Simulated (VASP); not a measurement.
# LaS (Fm-3m) in VASP: notebook

LaS is run at these levels: LDA; tasks: single point, relaxation of cell and atoms.

All numbers are computed with VASP 6.6.1; they aren't measurements. Logs are shortened: lines on timing, memory, paths and dates and some standing lists are left out, and cuts for length are marked.

## Step 1: The cell of the first run

It takes space group Fm-3m (No. 225, cubic). Conventional cell: a = 5.768 Å, b = 5.768 Å, c = 5.768 Å, α = 90.00°, β = 90.00°, γ = 90.00°. Within 3.8 Å of La (site symmetry m-3m) lie 6 S at 2.88 Å. Within 3.8 Å of S (site symmetry m-3m) lie 6 La at 2.88 Å.

## Step 2: Single point, LDA

File INCAR:

```
PREC = Accurate ; ENCUT = 500
EDIFF = 1E-6 ; ISMEAR = 0
SIGMA = 0.1 ; LREAL = F
LASPH = T ; NELM = 200
ALGO = Normal ; ISIF = 2
LWAVE = F ; LCHARG = T
GGA = CA ; LELF = T
LVHAR = T ; NBANDS = 16
GGA_COMPAT = F ; LMAXMIX = 6
```

File KPOINTS:

```
regular mesh
0
Gamma
  10 10 10
```

File POSCAR:

```
LaS
1.0
    0.0000000000      2.8840753759      2.8840753759
    2.8840753759      0.0000000000      2.8840753759
    2.8840753759      2.8840753759      0.0000000000
La S
1 1
Direct
    0.0000000000      0.0000000000      0.0000000000
    0.5000000000      0.5000000000      0.5000000000
```

Potentials or basis: VASP PAW LDA potentials, release 64 (La, S).

Started as:

```
cat potpaw_LDA.64/La/POTCAR potpaw_LDA.64/S/POTCAR > POTCAR
mpirun -np 1 vasp_std > vasp.out
```

OUTCAR:

```text
PREC = Accurate
   ENCUT = 500
   EDIFF = 1E-6
   ISMEAR = 0
   LREAL = F
   LASPH = T
   NELM = 200
   ISIF = 2
   GGA = CA

 ion  position               nearest neighbor table
   1  0.000  0.000  0.000-   2 2.88   2 2.88   2 2.88   2 2.88   2 2.88   2 2.88
   2  0.500  0.500  0.500-   1 2.88   1 2.88   1 2.88   1 2.88   1 2.88   1 2.88

  LATTYP: Found a face centered cubic cell.
 ALAT       =     5.7681507518

  Lattice vectors:

 A1 = (   0.0000000000,   2.8840753759,   2.8840753759)
 A2 = (   2.8840753759,   0.0000000000,   2.8840753759)
 A3 = (   2.8840753759,   2.8840753759,   0.0000000000)

Analysis of symmetry for initial positions (statically):
=====================================================================
 Subroutine PRICEL returns:
 Original cell was already a primitive cell.

 Routine SETGRP: Setting up the symmetry group for a
 face centered cubic supercell.

 Subroutine GETGRP returns: Found 48 space group operations
 (whereof 48 operations were pure point group operations)
 out of a pool of 48 trial point group operations.

The static configuration has the point symmetry O_h .

Analysis of symmetry for dynamics (positions and initial velocities):
=====================================================================
 Subroutine PRICEL returns:
 Original cell was already a primitive cell.

 Routine SETGRP: Setting up the symmetry group for a
 face centered cubic supercell.

 Subroutine GETGRP returns: Found 48 space group operations
 (whereof 48 operations were pure point group operations)
 out of a pool of 48 trial point group operations.

The dynamic configuration has the point symmetry O_h .

 Subroutine INISYM returns: Found 48 space group operations
 (whereof 48 operations are pure point group operations),
 and found     1 'primitive' translations

----------------------------------------------------------------------------------------

                                     Primitive cell

  volume of cell :      47.9788

  direct lattice vectors                    reciprocal lattice vectors
     0.000000000  2.884075376  2.884075376    -0.173365788  0.173365788  0.173365788
     2.884075376  0.000000000  2.884075376     0.173365788 -0.173365788  0.173365788
     2.884075376  2.884075376  0.000000000     0.173365788  0.173365788 -0.173365788

  length of vectors
     4.078698512  4.078698512  4.078698512     0.300278353  0.300278353  0.300278353

  position of ions in fractional coordinates (direct lattice)
     0.000000000  0.000000000  0.000000000
     0.500000000  0.500000000  0.500000000

  ion indices of the primitive-cell ions
   primitive index   ion index
                 1           1
                 2           2

----------------------------------------------------------------------------------------

 KPOINTS: regular mesh

Automatic generation of k-mesh.
 Grid dimensions read from file:
 generate k-points for:   10   10   10

 Generating k-lattice:

  Cartesian coordinates                     Fractional coordinates (reciprocal lattice)
    -0.017336579  0.017336579  0.017336579     0.100000000  0.000000000  0.000000000
     0.017336579 -0.017336579  0.017336579     0.000000000  0.100000000  0.000000000
     0.017336579  0.017336579 -0.017336579     0.000000000  0.000000000  0.100000000

  Length of vectors
     0.030027835  0.030027835  0.030027835

  Shift w.r.t. Gamma in fractional coordinates (k-lattice)
     0.000000000  0.000000000  0.000000000

 Subroutine IBZKPT returns following result:
 ===========================================

 Found     47 irreducible k-points:

 Following reciprocal coordinates:
            Coordinates               Weight
  0.000000  0.000000  0.000000      1.000000
  0.100000  0.000000  0.000000      8.000000
  0.200000  0.000000  0.000000      8.000000
  0.300000  0.000000  0.000000      8.000000
  0.400000  0.000000  0.000000      8.000000
  0.500000  0.000000  0.000000      4.000000
[... 16 lines left out ...]
  0.300000  0.300000  0.000000      6.000000
  0.400000  0.300000  0.000000     24.000000
 [... further k-points ...]
   k-points           NKPTS =     47   k-points in BZ     NKDIM =     47   number of bands    NBANDS=     16
   number of dos      NEDOS =    301   number of ions     NIONS =      2
   total plane-waves  NPLWV =  27000
   dimension x,y,z NGX =    30 NGY =   30 NGZ =   30
   dimension x,y,z NGXF=    60 NGYF=   60 NGZF=   60
   ions per type =               1   1
   NGX,Y,Z   is equivalent  to a cutoff of  12.23, 12.23, 12.23 a.u.
   NGXF,Y,Z  is equivalent  to a cutoff of  24.46, 24.46, 24.46 a.u.
 SYSTEM =  unknown system
   PREC   = accura    normal or accurate (medium, high low for compatibility)
   ISTART =      0    job   : 0-new  1-cont  2-samecut
   ICHARG =      2    charge: 1-file 2-atom 10-const
   ISPIN  =      1    spin polarized calculation?
   LNONCOLLINEAR =      F non collinear calculations
   LSORBIT =      F    spin-orbit coupling
   LASPH  =      T    aspherical Exc in radial PAW
   ENCUT  =  500.0 eV  36.75 Ry    6.06 a.u.   7.44  7.44  7.44*2*pi/ulx,y,z
   NELM   =    200;   NELMIN=  2; NELMDL= -5     # of ELM steps
   EDIFF  = 0.1E-05   stopping-criterion for ELM
   LREAL  =      F    real-space projection
   EDIFFG = 0.1E-04   stopping-criterion for IOM
   NSW    =      0    number of steps for IOM
   IBRION =     -1    ionic relax: 0-MD 1-quasi-New 2-CG
   NFREE  =      0    steps in history (QN), initial steepest desc. (CG)
   ISIF   =      2    stress and relaxation
   ISYM   =      2    0-nonsym 1-usesym 2-fastsym
   POTIM  = 0.5000    time-step for ionic-motion
   TEBEG  =    0.0;   TEEND  =   0.0 temperature during run
   PSTRESS=    0.0 pullay stress
   NELECT =      17.0000    total number of electrons
   NUPDOWN=      -1.0000    fix difference up-down
   EMIN   =  10.00;   EMAX   =-10.00  energy-range for DOS
   EFERMI =   0.00;   METHOD = LEGACY
   ISMEAR =     0;   SIGMA  =   0.10  broadening in eV -4-tet -1-fermi 0-gaus
   EFERMI_NEDOS =   21; number of points for ismear=-14 and -15
   IALGO  =     38    algorithm
   IMIX   =      4    mixing-type and parameters
     AMIX     =   0.40;   BMIX     =  1.00
     AMIX_MAG =   1.60;   BMIX_MAG =  1.00
  volume/ion in A,a.u.               =      23.99       161.89
  Fermi-wavevector in a.u.,A,eV,Ry     =   1.158443  2.189139 18.258873  1.341989
  Thomas-Fermi vector in A             =   2.295045
   LORBIT       =      0    0 simple, 1 ext, 2 COOP (PROOUT), +10 PAW based schemes
   GGA     = CA    functional components
   LHFCALC =     F    Hartree Fock is set to
   AEXX    =    0.0000 exact exchange contribution
   IVDW    =     0    specifies the selected vdW correction
   LEPSILON=     F    determine dielectric tensor
   LRPA    =     F    only Hartree local field effects (RPA)
 non-spin polarized calculation
 Gauss-broadening in eV      SIGMA  =   0.10
  energy-cutoff  :      500.00
  volume of cell :       47.98
 maximum number of plane-waves:      1243
 NGX is ok and might be reduce to    30

 number of electron      17.0000001 magnetization

 Free energy of the ion-electron system (eV)
  ---------------------------------------------------
  ext. energy  EPLUGINS =         0.00000000
  ---------------------------------------------------
  free energy    TOTEN  =       -14.81323065 eV

  energy without entropy =      -14.80862155  energy(sigma->0) =      -14.81092610

 E-fermi :   9.1287     XC(G=0): -10.5272

 val. band max:        9.1259864753   @ k =  -0.1000   0.1000   0.0000
 cond. band min:       9.2267875859   @ k =  -0.3000   0.4000   0.1000
 fundamental gap:      0.1008011106
 Fermi energy:         9.1286692682

 k-point     1 :       0.0000    0.0000    0.0000
  band No.  band energies     occupation
      1     -23.6323      2.00000
      2      -7.1654      2.00000
      3      -7.1654      2.00000
      4      -7.1654      2.00000
      5      -4.7225      2.00000
      6       5.9209      2.00000
[... 8 lines left out ...]
     15      10.9216      0.00000
     16      11.2596      0.00000

 k-point     2 :       0.1000    0.0000    0.0000
  band No.  band energies     occupation
      1     -23.6231      2.00000
      2      -7.3772      2.00000
      3      -7.1719      2.00000
      4      -7.1719      2.00000
      5      -4.4867      2.00000
      6       5.5637      2.00000
[... 8 lines left out ...]
     15      11.2613      0.00000
     16      11.2965      0.00000

 k-point     3 :       0.2000    0.0000    0.0000
  band No.  band energies     occupation
      1     -23.5988      2.00000
      2      -7.8162      2.00000
      3      -7.1889      2.00000
      4      -7.1889      2.00000
      5      -3.9813      2.00000
      6       4.8005      2.00000
[... 8 lines left out ...]
     15      11.2656      0.00000
     16      11.4210      0.00000

 k-point     4 :       0.3000    0.0000    0.0000
  band No.  band energies     occupation
      1     -23.5684      2.00000
      2      -8.2403      2.00000
      3      -7.2096      2.00000
      4      -7.2096      2.00000
      5      -3.4654      2.00000
      6       4.0359      2.00000
[... 8 lines left out ...]
     15      11.2710      0.00000
     16      11.7044      0.00000

 k-point     5 :       0.4000    0.0000    0.0000
  band No.  band energies     occupation
      1     -23.5436      2.00000
      2      -8.5306      2.00000
      3      -7.2261      2.00000
      4      -7.2261      2.00000
      5      -3.0900      2.00000
      6       3.4917      2.00000
[... 8 lines left out ...]
     15      11.2753      0.00000
     16      12.0381      0.00000

 k-point     6 :       0.5000    0.0000    0.0000
  band No.  band energies     occupation
      1     -23.5341      2.00000
      2      -8.6329      2.00000
      3      -7.2323      2.00000
      4      -7.2323      2.00000
      5      -2.9519      2.00000
      6       3.2944      2.00000
[... 8 lines left out ...]
     15      11.2769      0.00000
     16      12.1238      0.00000

 k-point     7 :       0.1000    0.1000    0.0000
  band No.  band energies     occupation
      1     -23.6200      2.00000
      2      -7.3870      2.00000
      3      -7.1979      2.00000
      4      -7.1979      2.00000
      5      -4.4336      2.00000
      6       5.1663      2.00000
[... 8 lines left out ...]
     15      11.2826      0.00000
     16      11.2988      0.00000

 k-point     8 :       0.2000    0.1000    0.0000
  band No.  band energies     occupation
      1     -23.6008      2.00000
      2      -7.7032      2.00000
      3      -7.2305      2.00000
      4      -7.2097      2.00000
      5      -4.0834      2.00000
      6       4.6012      2.00000
[... 8 lines left out ...]
     15      11.2763      0.00000
     16      11.3682      0.00000

 k-point     9 :       0.3000    0.1000    0.0000
  band No.  band energies     occupation
      1     -23.5726      2.00000
      2      -8.0966      2.00000
      3      -7.2571      2.00000
      4      -7.2280      2.00000
      5      -3.6526      2.00000
      6       4.1096      2.00000
[... 8 lines left out ...]
     15      11.2645      0.00000
     16      11.5013      0.00000
[... 172 lines left out ...]
 k-point    19 :       0.5000    0.2000    0.0000
  band No.  band energies     occupation
      1     -23.5242      2.00000
      2      -8.3680      2.00000
      3      -7.4493      2.00000
      4      -7.3268      2.00000
      5      -3.5051      2.00000
      6       4.0560      2.00000
[... 8 lines left out ...]
     15      11.2295      0.00000
     16      11.6329      0.00000

 k-point    20 :      -0.4000    0.2000    0.0000
  band No.  band energies     occupation
      1     -23.5221      2.00000
      2      -8.4013      2.00000
      3      -7.5074      2.00000
      4      -7.2865      2.00000
      5      -3.3865      2.00000
      6       3.8300      2.00000
[... 8 lines left out ...]
     15      11.2171      0.00000
     16      11.8411      0.00000

 k-point    21 :      -0.3000    0.2000    0.0000
  band No.  band energies     occupation
      1     -23.5352      2.00000
      2      -8.3211      2.00000
      3      -7.5058      2.00000
      4      -7.2349      2.00000
      5      -3.3801      2.00000
      6       3.7500      2.00000
[... 8 lines left out ...]
     15      11.2159      0.00000
     16      12.0191      0.00000

 k-point    22 :      -0.2000    0.2000    0.0000
  band No.  band energies     occupation
      1     -23.5583      2.00000
      2      -8.1670      2.00000
      3      -7.4229      2.00000
      4      -7.1916      2.00000
      5      -3.5145      2.00000
      6       3.9195      2.00000
[... 8 lines left out ...]
     15      11.2290      0.00000
     16      11.6615      0.00000

 k-point    23 :       0.3000    0.3000    0.0000
  band No.  band energies     occupation
      1     -23.5488      2.00000
      2      -7.9697      2.00000
      3      -7.3844      2.00000
      4      -7.3844      2.00000
      5      -4.0607      2.00000
      6       4.3364      2.00000
[... 8 lines left out ...]
     15      11.5007      0.00000
     16      11.5007      0.00000

 k-point    24 :       0.4000    0.3000    0.0000
  band No.  band energies     occupation
      1     -23.5297      2.00000
      2      -8.0541      2.00000
      3      -7.4548      2.00000
      4      -7.4162      2.00000
      5      -4.1199      2.00000
      6       4.6444      2.00000
[... 8 lines left out ...]
     15      11.3274      0.00000
     16      11.5241      0.00000

 [... further k-points ...]

------------------------ aborting loop because EDIFF is reached ----------------------------------------

  FORCE on cell =-STRESS in cart. coord.  units (eV):
  Direction    XX          YY          ZZ          XY          YZ          ZX
  --------------------------------------------------------------------------------------
  -------------------------------------------------------------------------------------
  Total       -0.0199804     -0.0199804     -0.0199804      0.0000000      0.0000000      0.0000000
  in kB       -0.6672146     -0.6672146     -0.6672146      0.0000000      0.0000000      0.0000000
  external PRESSURE =      -0.6672146 kB  Pullay stress =       0.0000000 kB

 VOLUME and BASIS-vectors are now :
 -----------------------------------------------------------------------------
  energy-cutoff  :      500.00
  volume of cell :       47.98
      direct lattice vectors                 reciprocal lattice vectors
     0.000000000  2.884075376  2.884075376    -0.173365788  0.173365788  0.173365788
     2.884075376  0.000000000  2.884075376     0.173365788 -0.173365788  0.173365788
     2.884075376  2.884075376  0.000000000     0.173365788  0.173365788 -0.173365788

 POSITION                                       TOTAL-FORCE (eV/Angst)
 -----------------------------------------------------------------------------------
      0.00000      0.00000      0.00000         0.000000      0.000000      0.000000
      2.88408      2.88408      2.88408         0.000000      0.000000     -0.000000
 -----------------------------------------------------------------------------------
    total drift:                               -0.000000      0.000000      0.000000

  FREE ENERGIE OF THE ION-ELECTRON SYSTEM (eV)
  ---------------------------------------------------
  free  energy   TOTEN  =       -14.8132306509 eV

  energy  without entropy=      -14.8086215520  energy(sigma->0) =      -14.81092610
```

Wall time 36 s (1 thread of Intel Xeon (Emerald Rapids), shared host); peak memory 0.18 GiB.

Results:

- Free energy: -14.8132 eV
- Pressure: -0.1 GPa
- Band gap on the k mesh: zero (an odd number of electrons rules out a gap without spin polarisation)

Caveat: spin-orbit coupling is left out, which moves the levels of the heavy elements; an odd number of electrons without spin polarisation forces a metal; a magnetic or distorted state may lie lower.

[end of part 1 of 2]

The gap in the log of VASP goes by the Fermi energy; the results here count the filled bands.